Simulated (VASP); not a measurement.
Input of a VASP 6.6.1 run:

Contents of INCAR:

```
SYSTEM = Si2N
PREC = Accurate ; ENCUT = 520
EDIFF = 1E-6 ; ISMEAR = 0
SIGMA = 0.1 ; LREAL = .False.
LASPH = .True. ; NELM = 150
ALGO = Normal ; ISIF = 2
LWAVE = .False. ; LCHARG = .False.
ISPIN = 2 ; MAGMOM = 0 0 3
LORBIT = 11 ; LDIPOL = .True.
IDIPOL = 3 ; DIPOL = 0.5 0.5 0.292
GGA = PE ; IVDW = 12
IBRION = 2 ; NSW = 36
EDIFFG = -0.025
```

File KPOINTS:

```
Automatic mesh
0
Gamma
  9 9 1
  0 0 0
```

POSCAR

```
Si2N
1.0
    3.8472023606      0.0000000000      0.0000000000
   -1.9236011803      3.3317749778      0.0000000000
    0.0000000000      0.0000000000     15.9723485690
Si N
2 1
Selective dynamics
Direct
    0.3333333333      0.6666666667      0.2800056954  F F F
    0.6666666667      0.3333333333      0.2504328016  F F F
    0.6666666667      1.3333333333      0.3466754923  F F T
```

Potentials or basis: VASP PAW PBE potentials, release 64 (Si, N).

The run is started by

```sh
$ cat potpaw_PBE.64/Si/POTCAR potpaw_PBE.64/N/POTCAR > POTCAR
$ mpirun -np 1 vasp_std > vasp.out
```

Q: What does it give for the dispersion energy per atom?

A: -0.137 eV.

Q: Estimate the site moments.

A: Si +0.04, +0.05; N +0.39 μB.

Q: Predict the net moment.

A: 0.85 μB per cell.

Final structure:
```
Si N
1.0
     3.84720    0.00000    0.00000
    -1.92360    3.33177    0.00000
     0.00000    0.00000   15.97235
Si N
2 1
Cartesian
  0.0000 2.2212 4.4723
  1.9236 1.1106 4.0000
  1.9236 1.1106 5.7464
```

The PBE+D3(BJ) relaxation behind this (3 atoms in its input) took 9 min on one MPI rank of Intel Xeon Platinum 8259CL (Skylake/Cascade Lake). The host was shared with other jobs, which can slow a run.
